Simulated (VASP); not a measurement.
Wanted: the native input for a VASP 6.6.1 run.

```
Task                   : single point
Functional             : PBE
Potentials or basis    : VASP PAW PBE potentials, release 64 (Mg_sv, O, N)
Cutoff                 : 620 eV
k mesh                 : 5 × 5 × 1
Occupations            : gaussian, width 0.05 eV
Spin                   : no spin polarisation
Dipole correction      : yes
Further INCAR settings : LREAL = Auto; ALGO = Normal; EDIFF = 1e-06; NBANDS = 120; NELMDL = -8
```

The structure of Mg6NO6 lies in POSCAR:

```
Mg6NO6
1.0
    6.0171792582      0.0000000000      0.0000000000
    0.0000000000      6.0171792582      0.0000000000
    0.0000000000      0.0000000000     20.8799623436
Mg O N
12 12 2
Direct
    0.2500000000      0.2500000000      0.1915712267
    0.2500000000      0.7500000000      0.1915712267
    0.7500000000      0.2500000000      0.1915712267
    0.7500000000      0.7500000000      0.1915712267
    0.0000000000      0.0000000000      0.2936999204
    0.0000000000      0.5000000000      0.2936999204
    0.5000000000      0.0000000000      0.2936999204
    0.5000000000      0.5000000000      0.2936999204
    0.2500000000      0.2500000000      0.3942063725
    0.2500000000      0.7500000000      0.3942063725
    0.7500000000      0.2500000000      0.3942063725
    0.7500000000      0.7500000000      0.3942063725
    0.0000000000      0.0000000000      0.1915712267
    0.0000000000      0.5000000000      0.1915712267
    0.5000000000      0.0000000000      0.1915712267
    0.5000000000      0.5000000000      0.1915712267
    0.2500000000      0.2500000000      0.2932336620
    0.2500000000      0.7500000000      0.2932336620
    0.7500000000      0.2500000000      0.2932336620
    0.7500000000      0.7500000000      0.2932336620
    0.0000000000      0.0000000000      0.3965506358
    0.0000000000      0.5000000000      0.3965506358
    0.5000000000      0.0000000000      0.3965506358
    0.5000000000      0.5000000000      0.3965506358
    0.0625000000      0.0625000000      0.5936149816
    0.0625000000      0.0625000000      0.6464006586
```

These files were run (other wordings do the same):

INCAR

```
SYSTEM = Mg6NO6
PREC = Accurate ; ENCUT = 620
EDIFF = 1E-6 ; ISMEAR = 0
SIGMA = 0.05 ; LREAL = Auto
LASPH = .TRUE. ; NELM = 120
ALGO = Normal ; ISIF = 2
LWAVE = .FALSE. ; LCHARG = .FALSE.
LDIPOL = .TRUE. ; IDIPOL = 3
DIPOL = 0.5 0.5 0.319 ; GGA = PE
NBANDS = 120 ; GGA_COMPAT = .FALSE.
NELMDL = -8
```

KPOINTS

```
regular mesh
0
G
  5 5 1
  0 0 0
```

Potentials or basis: VASP PAW PBE potentials, release 64 (Mg_sv, O, N).

Launch:

```console
$ cat potpaw_PBE.64/Mg_sv/POTCAR potpaw_PBE.64/O/POTCAR potpaw_PBE.64/N/POTCAR > POTCAR
$ mpirun -np 1 vasp_std > vasp.out
```

Results of the run:

* Largest force: 1.658 eV/Å
* Band gap on the k mesh: 3.10 eV (least direct gap 3.15 eV)

Caveat: the standard files for N, O and F lose accuracy on very short bonds.

Wall time 22 min on 1 thread of AMD EPYC 9R45 96-Core Processor (Zen 5) (shared host), peak memory 1.2 GiB.
